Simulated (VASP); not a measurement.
# TaC (Fm-3m) in VASP: settings compared, part 2 of 2

VASP 6.6.1.

## Step 3: Single point, LDA

This run uses another cell than the first one, of 10.33 Å³/atom.

INCAR reads:

```
SYSTEM = TaC
PREC = Accurate ; ENCUT = 700
EDIFF = 1E-6 ; ISMEAR = -1
SIGMA = 0.05 ; LREAL = .FALSE.
LASPH = .TRUE. ; NELM = 120
ALGO = Normal ; ISIF = 2
LWAVE = .FALSE. ; LCHARG = .FALSE.
NBANDS = 16 ; GGA_COMPAT = .FALSE.
```

KPOINTS reads:

```
regular mesh
0
G
  10 10 10
  0 0 0
```

POSCAR reads:

```
TaC
1.0
    0.0000000000      2.1776199197      2.1776199197
    2.1776199197      0.0000000000      2.1776199197
    2.1776199197      2.1776199197      0.0000000000
Ta C
1 1
Direct
    0.0000000000      0.0000000000      0.0000000000
    0.5000000000      0.5000000000      0.5000000000
```

Potentials or basis: VASP PAW LDA potentials, release 64 (Ta_sv_GW, C).

On the command line:

```console
cat potpaw_LDA.64/Ta_sv_GW/POTCAR potpaw_LDA.64/C/POTCAR > POTCAR
mpirun -np 1 vasp_std > vasp.out
```

Wall time 17 s (1 thread of Intel Xeon Platinum 8488C (Sapphire Rapids), shared host); peak memory 0.17 GiB.

It converged, with:

- Free energy: -26.7681 eV
- Pressure: 16.8 GPa
- Band gap on the k mesh: zero (an odd number of electrons rules out a gap without spin polarisation)

Levels at points of the mesh, in eV from the Fermi level:
```
           k point  band 7  band 8  band 9  band 10  band 11  band 12
(0.00, 0.00, 0.00)   -1.40   -1.40   -0.39    -0.39    -0.39     0.80
(0.50, 0.00, 0.00)   -5.75   -5.75    3.06     3.06     4.15     5.79
(0.50, 0.50, 0.00)   -4.40   -1.60   -1.60     2.97     4.59     4.59
```

Caveat: the cell stands under pressure; spin-orbit coupling is left out, which moves the levels of the heavy elements; an odd number of electrons without spin polarisation forces a metal; a magnetic or distorted state may lie lower.

## Step 4: Single point, revPBE+D3(BJ)

This run uses another cell than the first one, of 10.87 Å³/atom.

INCAR reads:

```
SYSTEM = TaC
  ALGO = Normal
  EDIFF = 1E-6
  ENCUT = 600
  GGA = RE
  GGA_COMPAT = .False.
  ISIF = 2
  ISMEAR = -1
  IVDW = 12
  LASPH = .True.
  LCHARG = .False.
  LREAL = .False.
  LWAVE = .False.
  NBANDS = 14
  NELM = 120
  PREC = Accurate
  SIGMA = 0.05
```

KPOINTS reads:

```
k-points
0
Gamma
  10 10 10
  0 0 0
```

POSCAR reads:

```
TaC
1.0
    0.0000000000      2.2153811441      2.2153811441
    2.2153811441      0.0000000000      2.2153811441
    2.2153811441      2.2153811441      0.0000000000
Ta C
1 1
Direct
    0.0000000000      0.0000000000      0.0000000000
    0.5000000000      0.5000000000      0.5000000000
```

Potentials or basis: VASP PAW PBE potentials, release 64 (Ta_pv, C).

On the command line:

```console
cat potpaw_PBE.64/Ta_pv/POTCAR potpaw_PBE.64/C/POTCAR > POTCAR
mpirun -np 1 vasp_std > vasp.out
```

OUTCAR:

```text
SYSTEM = TaC
   EDIFF = 1E-6
   ENCUT = 600
   GGA = RE
   ISIF = 2
   ISMEAR = -1
   IVDW = 12
   LASPH = .True.
   LREAL = .False.
   NELM = 120
   PREC = Accurate
 IVDW          = 12

 ion  position               nearest neighbor table
   1  0.000  0.000  0.000-   2 2.22   2 2.22   2 2.22   2 2.22   2 2.22   2 2.22
   2  0.500  0.500  0.500-   1 2.22   1 2.22   1 2.22   1 2.22   1 2.22   1 2.22

  LATTYP: Found a face centered cubic cell.
 ALAT       =     4.4307622882

  Lattice vectors:

 A1 = (   0.0000000000,   2.2153811441,   2.2153811441)
 A2 = (   2.2153811441,   0.0000000000,   2.2153811441)
 A3 = (   2.2153811441,   2.2153811441,   0.0000000000)

Analysis of symmetry for initial positions (statically):
=====================================================================
 Subroutine PRICEL returns:
 Original cell was already a primitive cell.

 Routine SETGRP: Setting up the symmetry group for a
 face centered cubic supercell.

 Subroutine GETGRP returns: Found 48 space group operations
 (whereof 48 operations were pure point group operations)
 out of a pool of 48 trial point group operations.

The static configuration has the point symmetry O_h .
[... 176 lines left out ...]
      7       7.2847      2.00000
      8       8.1442      1.99975
      9       8.1442      1.99975
     10       8.1442      1.99975
     11       9.3164      0.00000
     12       9.3164      0.00000
     13      15.3895      0.00000
     14      18.6848      0.00000
[... 377 lines left out ...]
      1     -26.9558      2.00000
      2     -26.6268      2.00000
      3     -26.6036      2.00000
      4      -3.9595      2.00000
      5       2.5461      2.00000
      6       4.2223      2.00000
      7       5.8956      2.00000
      8       6.7741      2.00000
      9      11.4559      0.00000
     10      12.7652      0.00000
     11      12.9870      0.00000
     12      16.0448      0.00000
     13      19.2293      0.00000
     14      20.8975      0.00000

 [... further k-points ...]

------------------------ aborting loop because EDIFF is reached ----------------------------------------

 Edisp (eV)   -1.73379

 E8    (eV) :    -1.2437

  FORCE on cell =-STRESS in cart. coord.  units (eV):
  Direction    XX          YY          ZZ          XY          YZ          ZX
  --------------------------------------------------------------------------------------
  -------------------------------------------------------------------------------------
  Total       0.08280     0.08280     0.08280    -0.00000    -0.00000     0.00000
  in kB       6.10055     6.10055     6.10055    -0.00000    -0.00000     0.00000
  external pressure =        6.10 kB  Pullay stress =        0.00 kB

 VOLUME and BASIS-vectors are now :
 -----------------------------------------------------------------------------
  energy-cutoff  :      600.00
  volume of cell :       21.75
      direct lattice vectors                 reciprocal lattice vectors
     0.000000000  2.215381144  2.215381144    -0.225694798  0.225694798  0.225694798
     2.215381144  0.000000000  2.215381144     0.225694798 -0.225694798  0.225694798
     2.215381144  2.215381144  0.000000000     0.225694798  0.225694798 -0.225694798

 POSITION                                       TOTAL-FORCE (eV/Angst)
 -----------------------------------------------------------------------------------
      0.00000      0.00000      0.00000         0.000000      0.000000     -0.000000
      2.21538      2.21538      2.21538         0.000000      0.000000      0.000000
 -----------------------------------------------------------------------------------
    total drift:                                0.000000      0.000000      0.000000

  FREE ENERGIE OF THE ION-ELECTRON SYSTEM (eV)
  ---------------------------------------------------
  free  energy   TOTEN  =       -23.1014264174 eV

  energy  without entropy=      -23.0990916794  energy(sigma->0) =      -23.10025905
```

OSZICAR:

```text
N       E                     dE             d eps       ncg     rms          rms(c)
DAV:   1     0.882326491600E+02    0.88233E+02   -0.85979E+03  1316   0.118E+03
DAV:   2    -0.219375635904E+02   -0.11017E+03   -0.10408E+03  1634   0.304E+02
DAV:   3    -0.247352830219E+02   -0.27977E+01   -0.27816E+01  1616   0.433E+01
DAV:   4    -0.247500310774E+02   -0.14748E-01   -0.14746E-01  1478   0.351E+00
DAV:   5    -0.247501084445E+02   -0.77367E-04   -0.77367E-04  1574   0.241E-01    0.253E+01
DAV:   6    -0.214021664985E+02    0.33479E+01   -0.71662E+00  1518   0.247E+01    0.931E+00
DAV:   7    -0.213931260064E+02    0.90405E-02   -0.46767E-01  1598   0.485E+00    0.616E+00
DAV:   8    -0.213743656368E+02    0.18760E-01   -0.93356E-02  1544   0.242E+00    0.154E+00
DAV:   9    -0.213675946094E+02    0.67710E-02   -0.13776E-02  1502   0.809E-01    0.120E-01
DAV:  10    -0.213676448001E+02   -0.50191E-04   -0.83664E-04  1700   0.309E-01    0.469E-02
DAV:  11    -0.213676362579E+02    0.85422E-05   -0.27733E-05  1466   0.576E-02    0.899E-03
DAV:  12    -0.213676348939E+02    0.13640E-05   -0.26964E-06  1548   0.158E-02    0.186E-03
DAV:  13    -0.213676345845E+02    0.30943E-06   -0.42394E-08   892   0.203E-03
   1 F= -.23101426E+02 E0= -.23100259E+02  d E =-.233474E-02
```

It took 31 s on 1 thread of Intel Xeon 8259CL, shared host; peak memory 0.15 GiB.

What came out:

```yaml
Free_energy: -23.1014 eV
Pressure: 0.6 GPa
Band_gap_on_the_k_mesh: zero (an odd number of electrons rules out a gap without spin polarisation)
Dispersion_energy_per_atom: -0.867 eV
```

Caveat: the PAW data sets were made with another functional, which shifts forces and pressure a little; spin-orbit coupling is left out, which moves the levels of the heavy elements; an odd number of electrons without spin polarisation forces a metal; a magnetic or distorted state may lie lower.

## Step 5: Single point, RPBE+D4

This run uses another cell than the first one, of 11.05 Å³/atom.

INCAR reads:

```
SYSTEM = TaC
ALGO     = Normal         ! electronic algorithm
EDIFF    = 1E-6           ! SCF threshold, eV
ENCUT    = 600            ! plane-wave cutoff, eV
GGA      = RP             ! functional
GGA_COMPAT= .False.      
ISIF     = 2              ! what is computed and relaxed
ISMEAR   = -1             ! smearing method
IVDW     = 13             ! dispersion correction
LASPH    = .True.         ! aspherical terms in the spheres
LCHARG   = .False.        ! write CHGCAR
LREAL    = .False.        ! projectors in reciprocal space
LWAVE    = .False.        ! write WAVECAR
NBANDS   = 14             ! bands
NELM     = 120            ! most SCF steps
PREC     = Accurate       ! precision mode
SIGMA    = 0.05           ! smearing width, eV
```

KPOINTS is that of step 4.

POSCAR reads:

```
TaC
1.0
    0.0000000000      2.2271976128      2.2271976128
    2.2271976128      0.0000000000      2.2271976128
    2.2271976128      2.2271976128      0.0000000000
Ta C
1 1
Direct
    0.0000000000      0.0000000000      0.0000000000
    0.5000000000      0.5000000000      0.5000000000
```

On the command line:

```console
cat potpaw_PBE.64/Ta_pv/POTCAR potpaw_PBE.64/C/POTCAR > POTCAR
mpirun -np 1 vasp_std > vasp.out
```

It took 33 s on 1 thread of Intel Xeon 8259CL, shared host; peak memory 0.14 GiB.

The run converged. Its results:

```
Free energy                : -22.3446 eV
Pressure                   : 0.5 GPa
Band gap on the k mesh     : zero (an odd number of electrons rules out a gap without spin polarisation)
Dispersion energy per atom : -0.566 eV
```

Levels at points of the mesh, in eV from the Fermi level:
```csv
k point,band 5,band 6,band 7,band 8,band 9,band 10,band 11,band 12
"(0.00, 0.00, 0.00)",-1.28,-1.28,-1.28,-0.45,-0.45,-0.45,0.70,0.70
"(0.50, 0.00, 0.00)",-8.71,-5.45,-5.45,2.78,2.78,3.77,5.40,10.03
"(0.50, 0.50, 0.00)",-4.61,-4.51,-1.75,-1.75,2.66,4.16,4.16,6.95
```

Caveat: the PAW data sets were made with another functional, which shifts forces and pressure a little; spin-orbit coupling is left out, which moves the levels of the heavy elements; an odd number of electrons without spin polarisation forces a metal; a magnetic or distorted state may lie lower.

## Step 6: Overview

| level | potentials or basis | cell | cutoff (eV) | gap on the mesh (eV) | pressure (GPa) |
| --- | --- | --- | --- | --- | --- |
| PBE | VASP PAW PBE potentials, release 64 (Ta_pv, C) | a = 3.101 Å, angles 60.0°, 2 atoms | 600 | none | 23.0 |
| LDA | VASP PAW LDA potentials, release 64 (Ta_sv_GW, C) | a = 3.080 Å, angles 60.0°, 2 atoms | 700 | none | 16.8 |
| revPBE+D3(BJ) | VASP PAW PBE potentials, release 64 (Ta_pv, C) | a = 3.133 Å, angles 60.0°, 2 atoms | 600 | none | 0.6 |
| RPBE+D4 | VASP PAW PBE potentials, release 64 (Ta_pv, C) | a = 3.150 Å, angles 60.0°, 2 atoms | 600 | none | 0.5 |

Alike in all rows: task single point; no spin polarisation; k mesh 10 × 10 × 10; smearing fermi-dirac 0.05 eV.

Caveats: spin-orbit coupling is left out, which moves the levels of the heavy elements; an odd number of electrons without spin polarisation forces a metal; a magnetic or distorted state may lie lower; the cell stands under pressure (at least some runs); the PAW data sets were made with another functional, which shifts forces and pressure a little (at least some runs).

Absolute energies hang on the potentials; compare differences alone.
